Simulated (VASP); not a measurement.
# Ta (Im-3m) in VASP: elastic constants with LDA

Aim: the elastic constants of Ta with LDA.

Everything below comes from runs of VASP 6.6.1. Logs are shortened: lines on timing, memory, paths and dates and some standing lists are left out, and cuts for length are marked.

## (1) The cell of the first run

The structure is cubic, space group Im-3m (No. 229). Conventional cell: a = 3.232 Å, b = 3.232 Å, c = 3.232 Å, α = 90.00°, β = 90.00°, γ = 90.00°. Ta (site symmetry m-3m) has 14 Ta at 2.80 to 3.23 Å within 3.7 Å.

## (2) Elastic constants, LDA

INCAR

```
SYSTEM = Ta
  ALGO = Normal
  EDIFF = 1E-8
  ENCUT = 600
  GGA = CA
  IBRION = 6
  ISIF = 3
  ISMEAR = -1
  LASPH = .True.
  LCHARG = .True.
  LREAL = .False.
  LWAVE = .False.
  NELM = 60
  NFREE = 2
  NSW = 1
  POTIM = 0.015
  PREC = Accurate
  SIGMA = 0.15
```

KPOINTS

```
k-points
0
Gamma
  20 20 20
  0 0 0
```

POSCAR

```
Ta
1.0
   -1.6158551899      1.6158551899      1.6158551899
    1.6158551899     -1.6158551899      1.6158551899
    1.6158551899      1.6158551899     -1.6158551899
Ta
1
Direct
    0.0000000000      0.0000000000      0.0000000000
```

Potentials or basis: VASP PAW LDA potentials, release 64 (Ta_pv).

Started as:

```bash
> cat potpaw_LDA.64/Ta_pv/POTCAR > POTCAR
> mpirun -np 1 vasp_std > vasp.out
```

OUTCAR:

```text
SYSTEM = Ta
   EDIFF = 1E-8
   ENCUT = 600
   GGA = CA
   IBRION = 6
   ISIF = 3
   ISMEAR = -1
   LASPH = .True.
   LREAL = .False.
   NELM = 60
   NFREE = 2
   NSW = 1
   POTIM = 0.015
   PREC = Accurate

 ion  position               nearest neighbor table
   1  0.000  0.000  0.000-

  LATTYP: Found a body centered cubic cell.
 ALAT       =     3.2317103798

  Lattice vectors:

 A1 = (  -1.6158551899,   1.6158551899,   1.6158551899)
 A2 = (   1.6158551899,  -1.6158551899,   1.6158551899)
 A3 = (   1.6158551899,   1.6158551899,  -1.6158551899)

Analysis of symmetry for initial positions (statically):
=====================================================================
 Subroutine PRICEL returns:
 Original cell was already a primitive cell.

 Routine SETGRP: Setting up the symmetry group for a
 body centered cubic supercell.

 Subroutine GETGRP returns: Found 48 space group operations
 (whereof 48 operations were pure point group operations)
 out of a pool of 48 trial point group operations.

The static configuration has the point symmetry O_h .

Analysis of symmetry for dynamics (positions and initial velocities):
=====================================================================
 Subroutine PRICEL returns:
 Original cell was already a primitive cell.

 Routine SETGRP: Setting up the symmetry group for a
 body centered cubic supercell.

 Subroutine GETGRP returns: Found 48 space group operations
 (whereof 48 operations were pure point group operations)
 out of a pool of 48 trial point group operations.

The dynamic configuration has the point symmetry O_h .

 Subroutine INISYM returns: Found 48 space group operations
 (whereof 48 operations are pure point group operations),
 and found     1 'primitive' translations

----------------------------------------------------------------------------------------

                                     Primitive cell

  volume of cell :      16.8759

  direct lattice vectors                    reciprocal lattice vectors
    -1.615855190  1.615855190  1.615855190     0.000000000  0.309433669  0.309433669
     1.615855190 -1.615855190  1.615855190     0.309433669  0.000000000  0.309433669
     1.615855190  1.615855190 -1.615855190     0.309433669  0.309433669  0.000000000

  length of vectors
     2.798743287  2.798743287  2.798743287     0.437605291  0.437605291  0.437605291

  position of ions in fractional coordinates (direct lattice)
     0.000000000  0.000000000  0.000000000

  ion indices of the primitive-cell ions
   primitive index   ion index
                 1           1

----------------------------------------------------------------------------------------

 KPOINTS: k-points

Automatic generation of k-mesh.
 Grid dimensions read from file:
 generate k-points for:   20   20   20

 Generating k-lattice:

  Cartesian coordinates                     Fractional coordinates (reciprocal lattice)
     0.000000000  0.015471683  0.015471683     0.050000000  0.000000000  0.000000000
     0.015471683  0.000000000  0.015471683     0.000000000  0.050000000  0.000000000
     0.015471683  0.015471683  0.000000000     0.000000000  0.000000000  0.050000000

  Length of vectors
     0.021880265  0.021880265  0.021880265

  Shift w.r.t. Gamma in fractional coordinates (k-lattice)
     0.000000000  0.000000000  0.000000000

 Subroutine IBZKPT returns following result:
 ===========================================

 Found    256 irreducible k-points:

 Following reciprocal coordinates:
            Coordinates               Weight
  0.000000  0.000000  0.000000      1.000000
  0.050000  0.000000  0.000000     12.000000
  0.100000  0.000000  0.000000     12.000000
  0.150000  0.000000  0.000000     12.000000
  0.200000  0.000000  0.000000     12.000000
  0.250000  0.000000  0.000000     12.000000
[... 16 lines left out ...]
  0.200000  0.100000 -0.000000     48.000000
  0.250000  0.100000  0.000000     48.000000
[... 23 lines left out ...]
   IBRION =      6    ionic relax: 0-MD 1-quasi-New 2-CG
   NFREE  =      2    steps in history (QN), initial steepest desc. (CG)
   ISIF   =      3    stress and relaxation
   ISYM   =      2    0-nonsym 1-usesym 2-fastsym
   POTIM  = 0.0150    time-step for ionic-motion
   TEBEG  =    0.0;   TEEND  =   0.0 temperature during run
   PSTRESS=    0.0 pullay stress
   NELECT =      11.0000    total number of electrons
   NUPDOWN=      -1.0000    fix difference up-down
   EMIN   =  10.00;   EMAX   =-10.00  energy-range for DOS
   EFERMI =   0.00;   METHOD = LEGACY
   ISMEAR =    -1;   SIGMA  =   0.15  broadening in eV -4-tet -1-fermi 0-gaus
   EFERMI_NEDOS =   21; number of points for ismear=-14 and -15
   IALGO  =     38    algorithm
   IMIX   =      4    mixing-type and parameters
     AMIX     =   0.40;   BMIX     =  1.00
     AMIX_MAG =   1.60;   BMIX_MAG =  1.00
  volume/ion in A,a.u.               =      16.88       113.88
  Fermi-wavevector in a.u.,A,eV,Ry     =   1.419439  2.682350 27.413101  2.014806
  Thomas-Fermi vector in A             =   2.540459
   LORBIT       =      0    0 simple, 1 ext, 2 COOP (PROOUT), +10 PAW based schemes
   GGA     = CA    functional components
   LHFCALC =     F    Hartree Fock is set to
   AEXX    =    0.0000 exact exchange contribution
   IVDW    =     0    specifies the selected vdW correction
   LEPSILON=     F    determine dielectric tensor
   LRPA    =     F    only Hartree local field effects (RPA)
 finite differences with symmetry
 non-spin polarized calculation
  energy-cutoff  :      600.00
  volume of cell :       16.88
 maximum number of plane-waves:       586
   NGX = 11   NGY = 11   NGZ = 11

--------------------------------------- Ionic step        1  -------------------------------------------

 number of electron      10.9999998 magnetization

 Free energy of the ion-electron system (eV)
  ---------------------------------------------------
  ext. energy  EPLUGINS =         0.00000000
  ---------------------------------------------------
  free energy    TOTEN  =       -12.86660177 eV

  energy without entropy =      -12.77678509  energy(sigma->0) =      -12.82169343

------------------------ aborting loop because EDIFF is reached ----------------------------------------

  FORCE on cell =-STRESS in cart. coord.  units (eV):
  Direction    XX          YY          ZZ          XY          YZ          ZX
  --------------------------------------------------------------------------------------
  -------------------------------------------------------------------------------------
  Total        0.6261594      0.6261594      0.6261594      0.0000000     -0.0000000     -0.0000000
  in kB       59.4467610     59.4467610     59.4467610      0.0000000     -0.0000000     -0.0000000
  external PRESSURE =      59.4467610 kB  Pullay stress =       0.0000000 kB
[... 86 lines left out ...]
  FREE ENERGIE OF THE ION-ELECTRON SYSTEM (eV)
  ---------------------------------------------------
  free  energy   TOTEN  =       -12.8532253240 eV

  energy  without entropy=      -12.7645725047  energy(sigma->0) =      -12.80889891

[... ionic steps 4 to 12 ...]

--------------------------------------- Ionic step       13  -------------------------------------------

 number of electron      10.9999999 magnetization

------------------------ aborting loop because EDIFF is reached ----------------------------------------
[... 65 lines left out ...]
--------------------------------------- Ionic step       15  -------------------------------------------

 number of electron      10.9999999 magnetization

 Free energy of the ion-electron system (eV)
  ---------------------------------------------------
  ext. energy  EPLUGINS =         0.00000000
  ---------------------------------------------------
  free energy    TOTEN  =       -12.86660310 eV

  energy without entropy =      -12.77678644  energy(sigma->0) =      -12.82169477

 E-fermi :   5.9814     XC(G=0): -13.1294

 val. band max:        5.9757701670   @ k =  -0.4500  -0.4500   0.2000
 cond. band min:       5.9834619637   @ k =  -0.1500   0.2000   0.0500
 fundamental gap:      0.0076917967
 Fermi energy:         5.9813682812

 k-point     1 :       0.0000    0.0000    0.0000
  band No.  band energies     occupation
      1     -26.6843      2.00000
      2     -26.6843      2.00000
      3     -26.6843      2.00000
      4      -2.1300      2.00000
      5       6.6191      0.02808
      6       6.6191      0.02808
      7       6.6191      0.02808
      8      10.1147      0.00000
      9      10.1147      0.00000
[... 265 lines left out ...]
 k-point    24 :       0.2500    0.1000    0.0000
  band No.  band energies     occupation
      1     -27.6978      2.00000
      2     -27.0151      2.00000
      3     -26.7439      2.00000
      4       1.1993      2.00000
      5       4.8791      1.99871
      6       5.5063      1.91917
      7       9.3689      0.00000
      8      10.8168      0.00000
      9      11.1149      0.00000

 [... further k-points ...]

------------------------ aborting loop because EDIFF is reached ----------------------------------------

  FORCE on cell =-STRESS in cart. coord.  units (eV):
  Direction    XX          YY          ZZ          XY          YZ          ZX
  --------------------------------------------------------------------------------------
  -------------------------------------------------------------------------------------
  Total        0.6260809      0.6260809      0.6260809      0.0000000     -0.0000000      0.0000000
  in kB       59.4393060     59.4393060     59.4393060      0.0000000     -0.0000000      0.0000000
  external PRESSURE =      59.4393060 kB  Pullay stress =       0.0000000 kB
[... 16 lines left out ...]
  FREE ENERGIE OF THE ION-ELECTRON SYSTEM (eV)
  ---------------------------------------------------
  free  energy   TOTEN  =       -12.8666030979 eV

  energy  without entropy=      -12.7767864384  energy(sigma->0) =      -12.82169477

 INTERNAL STRAIN TENSORS FROM STRAINED CELLS
 ============================================

 INTERNAL STRAIN TENSOR FOR ION    1 for displacements in x,y,z  (eV/Angst):
          X           Y           Z          XY          YZ          ZX
  --------------------------------------------------------------------------------
  x    -0.00000    -0.00000    -0.00000     0.00000     0.00000     0.00000
  y    -0.00000    -0.00000     0.00000    -0.00000    -0.00000     0.00000
  z     0.00000    -0.00000    -0.00000    -0.00000     0.00000     0.00000

 INTERNAL STRAIN TENSORS FROM DISPLACED ATOMS
 ============================================

 INTERNAL STRAIN TENSOR FOR ION    1 for displacements in x,y,z  (eV/Angst):
          X           Y           Z          XY          YZ          ZX
  --------------------------------------------------------------------------------
  x     0.00000     0.00000     0.00000     0.00000     0.00000     0.00000
  y     0.00000     0.00000     0.00000     0.00000     0.00000     0.00000
  z     0.00000     0.00000     0.00000     0.00000     0.00000     0.00000

 Eigenvectors and eigenvalues of the dynamical matrix
 ----------------------------------------------------

   1 f/i=    0.000000 THz     0.000000 2PiTHz    0.000000 cm-1     0.000000 meV
             X         Y         Z           dx          dy          dz
      0.000000  0.000000  0.000000     0.724999    0.688749    0.000000

   2 f/i=    0.000000 THz     0.000000 2PiTHz    0.000000 cm-1     0.000000 meV
             X         Y         Z           dx          dy          dz
      0.000000  0.000000  0.000000     0.688749   -0.724999    0.000000

   3 f/i=    0.000000 THz     0.000000 2PiTHz    0.000000 cm-1     0.000000 meV
             X         Y         Z           dx          dy          dz
      0.000000  0.000000  0.000000     0.000000    0.000000    1.000000

--------------------------------------------------------------------------------------------------------

 ELASTIC MODULI CONTR FROM IONIC RELAXATION (kBar)
 Direction    XX          YY          ZZ          XY          YZ          ZX
 --------------------------------------------------------------------------------
 XX           0.0000      0.0000      0.0000      0.0000      0.0000      0.0000
 YY           0.0000      0.0000      0.0000      0.0000      0.0000      0.0000
 ZZ           0.0000      0.0000      0.0000      0.0000      0.0000      0.0000
 XY           0.0000      0.0000      0.0000      0.0000      0.0000      0.0000
 YZ           0.0000      0.0000      0.0000      0.0000      0.0000      0.0000
 ZX           0.0000      0.0000      0.0000      0.0000      0.0000      0.0000
 --------------------------------------------------------------------------------

 TOTAL ELASTIC MODULI (kBar)
 Direction    XX          YY          ZZ          XY          YZ          ZX
 --------------------------------------------------------------------------------
 XX        3214.7328   1886.1457   1886.1457      0.0000      0.0000      0.0000
 YY        1886.1457   3214.7328   1886.1457     -0.0000      0.0000     -0.0000
 ZZ        1886.1457   1886.1457   3214.7328      0.0000     -0.0000     -0.0000
 XY           0.0000     -0.0000      0.0000    718.1214     -0.0000      0.0000
 YZ           0.0000      0.0000     -0.0000     -0.0000    718.1214      0.0000
 ZX           0.0000     -0.0000     -0.0000      0.0000      0.0000    718.1214
 --------------------------------------------------------------------------------
```

Wall time 34 min (1 thread of AMD EPYC 7R43 (Zen 3), shared host); peak memory 0.72 GiB.

What came out:

* Elastic constants C11, C12, C44: 327, 195, 72 GPa
* Voigt bulk modulus: 239 GPa

Elastic tensor in Voigt notation (GPa, in the Cartesian axes of the cell as first typed):
```
327 195 195   0   0   0
195 327 195   0   0   0
195 195 327   0   0   0
  0   0   0  72   0   0
  0   0   0   0  72   0
  0   0   0   0   0  72
```

Clamped-ion elastic tensor (GPa):
```
327 195 195   0   0   0
195 327 195   0   0   0
195 195 327   0   0   0
  0   0   0  72   0   0
  0   0   0   0  72   0
  0   0   0   0   0  72
```

Pressure term: the cell is under a pressure of 5.9 GPa, the mean of the first three numbers on OUTCAR's first "in kB" line. VASP's IBRION = 6 tables leave the pressure out of the nine constants of the upper-left block (C11, C12, …, C33). This is a convention, and it matters only for a stressed cell: the moduli and the test of stability need the slopes of stress against strain, which include it. So 5.9 GPa was added to those nine, and the others, such as C44, are unchanged. That makes C11 327 GPa in place of 321, and the Voigt bulk modulus 239 GPa in place of 233. The table in the OUTCAR excerpt is as VASP printed it.

Caveat: the cell is under stress, which shifts elastic constants; spin-orbit coupling is left out, which moves the levels of the heavy elements.
